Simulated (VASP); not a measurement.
CdSe:

```
Cd Se
1.0
    -6.45000    3.72391    7.02000
     6.45000   -3.72391    7.02000
     2.15000    3.72391   -7.02000
Cd Se
8 8
Direct
  0.33333 0.16667 0.50000
  0.83333 0.66667 0.50000
  0.83333 0.16667 0.00000
  0.33333 0.66667 0.00000
  0.41667 0.58333 0.50000
  0.91667 0.08333 0.50000
  0.91667 0.58333 0.00000
  0.41667 0.08333 0.00000
  0.52583 0.35917 0.50000
  0.02583 0.85917 0.50000
  0.02583 0.35917 0.00000
  0.52583 0.85917 0.00000
  0.60917 0.77583 0.50000
  0.10917 0.27583 0.50000
  0.10917 0.77583 0.00000
  0.60917 0.27583 0.00000
```

Base run:

```yaml
Program: VASP 6.6.1
Functional: PBEsol
Potentials_or_basis: VASP PAW PBE potentials, release 64 (Cd, Se)
Cutoff: 520 eV
k_mesh: 5 × 5 × 5
Occupations: gaussian, width 0.01 eV
Spin: no spin polarisation
```

Its results: band gap on the k mesh 0.58 eV; pressure 0.5 GPa; largest force 0.272 eV/Å.

Problem. The run is repeated on the same cell with these changes: functional from PBEsol to LDA; potentials or basis from VASP PAW PBE potentials, release 64 (Cd, Se) to VASP PAW LDA potentials, release 64 (Cd, Se). What comes out?

Solution. Band gap on the k mesh 0.46 eV; pressure -1.4 GPa; largest force 0.263 eV/Å.

Caveats: semilocal functionals underestimate gaps, and a narrow one can read as zero; the PAW data sets were made with another functional, which shifts forces and pressure a little (at least some runs).

Cost: of two timed runs behind this (inputs of 16 atoms), the shorter needed 4.1 min of wall time and the longer 5.9 min, on one NVIDIA H100 GPU, with one MPI rank of AMD EPYC 7R13 (Zen 3). Launch command: `mpirun -np 1 vasp_std > vasp.out`. The hosts and some GPUs were shared with other jobs.
